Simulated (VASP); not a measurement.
Input of a VASP 6.6.1 run:

The input POSCAR:

```
AlN
1.0
    3.0773956249     -0.0009592410     -0.0011499718
   -1.5395285394      2.6833828580     -0.0212041752
   -0.0018428201     -0.0403001122      5.0138650967
Al N
2 2
Direct
    0.3938327523      0.6584587025      0.0093419863
    0.6992444927      0.4195482218      0.5096343930
    0.2962389914      0.6288822108      0.4078421780
    0.6106837636      0.2931108649      0.8431814426
```

INCAR.step1

```
SYSTEM = AlN
PREC = Accurate
ENCUT = 660
ISMEAR = 1
SIGMA = 0.05
LREAL = .FALSE.
LASPH = .TRUE.
NELM = 120
NBANDS = 16
GGA = PE
ALGO = Normal
EDIFF = 1E-5
LWAVE = .TRUE.
LCHARG = .FALSE.
GGA_COMPAT = .FALSE.
```

File INCAR.step2:

```
SYSTEM = AlN
PREC = Accurate
ENCUT = 660
EDIFF = 1E-6
ISMEAR = 1
SIGMA = 0.05
LREAL = .FALSE.
LASPH = .TRUE.
NELM = 120
ALGO = Normal
ISIF = 2
LWAVE = .FALSE.
LCHARG = .TRUE.
METAGGA = R2SCAN
LMIXTAU = .TRUE.
LELF = .TRUE.
LVHAR = .TRUE.
NBANDS = 16
ISTART = 1
GGA_COMPAT = .FALSE.
```

The input KPOINTS:

```
Automatic mesh
0
G
  12 12 4
  0 0 0
```

Potentials or basis: VASP PAW PBE potentials, release 64 (Al, N).

Run with:

```bash
$ cat potpaw_PBE.64/Al/POTCAR potpaw_PBE.64/N/POTCAR > POTCAR
$ cp INCAR.step1 INCAR
$ mpirun -np 1 vasp_std > vasp.out
$ cp INCAR.step2 INCAR
$ mpirun -np 1 vasp_std > vasp.out
```

Q: Estimate the band gap on the k mesh.

A: 3.68 eV.

Q: Predict the largest force.

A: 6.028 eV/Å.

Q: Predict the pressure.

A: 15.6 GPa.

Forces on the atoms (eV/Å):
```
Al  -2.932  0.726 -0.123
Al  -0.764 -3.078 -0.734
N    1.483  3.204 -4.685
N    2.213 -0.852  5.542
```

Caveat: the stress differs along the axes, from 1 to 30 GPa; the PAW data sets were made with another functional, which shifts forces and pressure a little. A k mesh can miss the band edges.

Cost: the r2SCAN single point behind this (4 atoms in its input) took 22 min (wall time) on one MPI rank of virtual AMD Turin. The host was shared with other jobs, which can slow a run.
